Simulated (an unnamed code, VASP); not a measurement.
## PbO in VASP and in the unnamed code

The input POSCAR:

```
PbO
1.0
    3.9804038992      0.0000000000      0.0000000000
    0.0000000000      3.9804038992      0.0000000000
    0.0000000000      0.0000000000      5.0009130541
Pb O
2 2
Direct
    0.0000000000      0.5000000000      0.2366325577
    0.5000000000      0.0000000000      0.7633674423
    0.0000000000      0.0000000000      0.0000000000
    0.5000000000      0.5000000000      0.0000000000
```

The input INCAR.step1:

```
SYSTEM = PbO
ALGO = Normal
EDIFF = 1E-5
ENCUT = 520
GGA = PE
ISIF = 2
ISMEAR = 0
KPAR = 4
LASPH = .TRUE.
LCHARG = .FALSE.
LREAL = .FALSE.
LWAVE = .TRUE.
NBANDS = 28
NELM = 60
PREC = Accurate
SIGMA = 0.01
```

INCAR.step2

```
SYSTEM = PbO
AEXX = 0.25
ALGO = Normal
EDIFF = 1E-7
ENCUT = 520
GGA = PE
ISIF = 2
ISMEAR = 0
ISTART = 1
KPAR = 4
LASPH = .TRUE.
LCHARG = .FALSE.
LHFCALC = .TRUE.
LREAL = .FALSE.
LWAVE = .FALSE.
NBANDS = 28
NELM = 60
PREC = Accurate
PRECFOCK = Normal
SIGMA = 0.01
```

KPOINTS

```
k-points
0
G
  4 4 4
  0 0 0
```

Input for the unnamed code:

```yaml
crystal:
  lattice:
    - [3.9804038992, 0.0, 0.0]
    - [0.0, 3.9804038992, 0.0]
    - [0.0, 0.0, 5.0009130541]
  atoms:
    - { symbol: Pb, position: [0.0, 0.5, 0.2366325577] }
    - { symbol: Pb, position: [0.5, 0.0, 0.7633674423] }
    - { symbol: O, position: [0.0, 0.0, 0.0] }
    - { symbol: O, position: [0.5, 0.5, 0.0] }
kpoints:
  mp_grid: { grid: [4, 4, 4] }
  band_path:
    path:
      - [0.0, 0.0, 0.0]
      - [0.0, 0.5, 0.0]
      - [0.5, 0.5, 0.0]
      - [0.0, 0.0, 0.5]
      - [0.0, 0.5, 0.5]
      - [0.5, 0.5, 0.5]
      - [-0.078125, -0.072917, 0.0]
    npoints: 1
hamiltonian:
  xc: pbe0
scf:
  occupations: { method: fixed }
  n_extra_bands: 5
output:
  forces: true
  stress: true
  eigenvalues: true
```

Alike in both runs: task single point; functional PBE0; k mesh 4 × 4 × 4; no spin polarisation.

|  | VASP | unnamed code |
| --- | --- | --- |
| version | VASP 6.6.1 | unnamed code |
| potentials or method | VASP PAW PBE potentials, release 64 (Pb_d, O) | plane waves, PAW |
| plane-wave cutoff (eV) | 520 | 420 |
| occupations | gaussian, width 0.01 eV | fixed |
| valence electrons in the cell | 40 | 40 |

The unnamed code gave:

```
gap on the k mesh at the Fermi level (eV)                     : 2.54
pressure (GPa)                                                : 0.6
traceless stress, the component that is largest in VASP (GPa) : 0.17
rms of the force components (eV/Å)                            : 0.110
```

Problem. Estimate VASP's values.

Solution. gap on the k mesh at the Fermi level (eV): 2.58; pressure (GPa): 0.7; traceless stress, the component that is largest in VASP (GPa): 0.14; rms of the force components (eV/Å): 0.082.

Atom by atom the forces differ by 0.028 eV/Å (rms over components). The unnamed code's warnings: stress exchange threshold loose, stress scf threshold loose.

Neither program's run includes spin-orbit coupling.

Cost of the runs:

- unnamed code: 39 s of wall time on 4 threads of an Arm Neoverse V1, started by `dft run input.yaml --threads 4 --pin off --max-ram 7372MiB --backend cpu --events-out ev --progress --plain --runs-dir out`.

Each run was timed once on a shared host, so it is rough. A time includes anything else that the run computed. The unnamed code was a development build. These times show the scale of the cost.
